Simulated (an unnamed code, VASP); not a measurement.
One calculation of HgTe, two programs

The input INCAR:

```
PREC = Accurate
ENCUT = 520
EDIFF = 1E-7
ISMEAR = 0
SIGMA = 0.15
LREAL = F
LASPH = T
NELM = 100
ALGO = Fast
ISIF = 2
LWAVE = F
LCHARG = T
GGA = PS
LELF = T
LVHAR = T
NBANDS = 16
```

Contents of KPOINTS:

```
Automatic mesh
0
Gamma
  16 16 16
```

POSCAR

```
HgTe
1.0
    0.0000000000      3.3372833822      3.4186805378
    3.3372833822      0.0000000000      3.4186805378
    3.3372833822      3.3372833822      0.0000000000
Hg Te
1 1
Direct
    0.0000000000      0.0000000000      0.0000000000
    0.7500000000      0.7500000000      0.7500000000
```

Input for the unnamed code:

```yaml
crystal:
  lattice:
    - [0.0, 3.3372833822, 3.4186805378]
    - [3.3372833822, 0.0, 3.4186805378]
    - [3.3372833822, 3.3372833822, 0.0]
  atoms:
    - { symbol: Hg, position: [0.0, 0.0, 0.0] }
    - { symbol: Te, position: [0.75, 0.75, 0.75] }
basis:
  ecutwfc: 420
kpoints:
  mp_grid: { grid: [16, 16, 16] }
hamiltonian:
  xc: pbesol
scf:
  occupations: { method: gaussian, width: 0.15 }
output:
  forces: true
  stress: true
  eigenvalues: true
  write_density: true
  write_potential: true
  elf: true
  volumetric_format: npy
```

Change from the starting cell: strain +0.025 along x and y, +0.050 along z, atoms carried along.

Alike in both runs: task single point; functional PBEsol; k mesh 16 × 16 × 16; occupations gaussian, width 0.15 eV; no spin polarisation.

```csv
,VASP,unnamed code
version,VASP 6.6.1,unnamed code
potentials or method,"VASP PAW PBE potentials, release 64 (Hg, Te)","scalar-relativistic, plane waves, PAW"
plane-wave cutoff (eV),520,420
valence electrons in the cell,18,36
```

```tsv
	VASP	unnamed code	unnamed code less VASP
gap on the k mesh at the Fermi level (eV)	none	none	-
pressure (GPa)	-3.2	-3.2	-0.07
traceless stress, the component that is largest in VASP (GPa)	-0.30	-0.30	-0.001
```

VASP's potentials were made for PBE, not for PBEsol. A gap of «none» marks a metal or a gap that the smearing closes. VASP's potentials hold 18 valence electrons a cell and the unnamed code's 36, so a difference there can come from the potentials and not from the codes.

Neither program's run includes spin-orbit coupling.

How long it took:

|  | unnamed code | VASP |
| --- | --- | --- |
| wall time | 39 s | not given |
| run on | 2 threads | 1 core |
| processor | Intel Xeon at 2.7 GHz | virtual AMD Turin |
| launch command | `dft run input.yaml --threads 2 --pin off --max-ram 5120MiB --backend cpu --events-out ev --progress --plain --runs-dir out` | `mpirun -np 1 vasp_std > vasp.out` |

Each time is that of a single run on a shared host, so it is rough. A time includes anything else that the run computed. The unnamed code was a development build. These times show the scale of the cost.
